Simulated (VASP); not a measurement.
ScAlN2:

```xyz
4
Lattice="3.0446 0.0000 0.0000 0.0000 3.0446 0.0000 0.0000 0.0000 4.3190" Properties=species:S:1:pos:R:3 pbc="T T T"
Sc    0.0000    0.0000    0.0000
N     0.0000    0.0000    2.1595
N     1.5223    1.5223    0.0000
Al    1.5223    1.5223    2.1595
```

Base run:

| Property | Result |
| --- | --- |
| Program | VASP 6.6.1 |
| Functional | r2SCAN |
| Potentials or basis | VASP PAW PBE potentials, release 64 (Sc_sv, N, Al) |
| Cutoff | 660 eV |
| k mesh | 6 × 6 × 6 |
| Occupations | gaussian, width 0.01 eV |
| Spin | no spin polarisation |

Its results: band gap on the k mesh 1.12 eV; pressure 1.1 GPa.

Problem. The run is repeated on the same cell with these changes: functional from r2SCAN to PBE; cutoff from 660 eV to 600 eV. What comes out?

Solution. Band gap on the k mesh 0.68 eV; pressure 4.2 GPa.

Caveats: the PAW data sets were made with another functional, which shifts forces and pressure a little (at least some runs); the cell stands under pressure (at least some runs); semilocal functionals underestimate gaps, and a narrow one can read as zero (at least some runs).

A k mesh can miss the band edges.

Wall-clock times with 4 atoms in the input: PBE single point, 21 s on one MPI rank of Intel Xeon 8481C; r2SCAN single point, 2.2 min on one MPI rank of Intel Xeon (Emerald Rapids). Launch command: `mpirun -np 1 vasp_std > vasp.out`. The times give a sense of scale, and aren't a controlled comparison. The hosts were shared with other jobs.
